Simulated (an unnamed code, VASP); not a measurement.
**Two plane-wave programs on CaO**

```
Ca O
1.0
     0.00000    2.39755    2.39755
     2.39755    0.00000    2.39755
     2.39755    2.39755    0.00000
Ca O
1 1
Direct
  0.00000 0.00000 0.00000
  0.50000 0.50000 0.50000
```

Alike in both runs: task single point; functional r2SCAN; k mesh 10 × 10 × 10; no spin polarisation.

|  | VASP | unnamed code |
| --- | --- | --- |
| version | VASP 6.6.1 | unnamed code |
| potentials or method | VASP PAW PBE potentials, release 64 (Ca_sv, O_h) | plane waves, PAW |
| plane-wave cutoff (eV) | 1480 | 500 |
| occupations | gaussian, width 0.01 eV | fixed |
| valence electrons in the cell | 16 | 16 |

VASP gave:

| Item | Value |
| --- | --- |
| gap on the k mesh at the Fermi level (eV) | 4.19 |
| pressure (GPa) | 1.0 |

Which values does the unnamed code return?

gap on the k mesh at the Fermi level (eV): 4.20; pressure (GPa): 0.0.

VASP's potentials were made for PBE, not for r2SCAN.

How long it took:

- unnamed code: 1.8 s of wall time on 2 threads (processor not recorded), started by `dft run input.yaml --threads 2 --pin off --max-ram 2211MiB --backend cpu --events-out ev --progress --plain --runs-dir out`.

Each time is that of a single run on a host shared with other jobs, which can slow it. A time includes anything else that the run computed. The unnamed code was a development build.
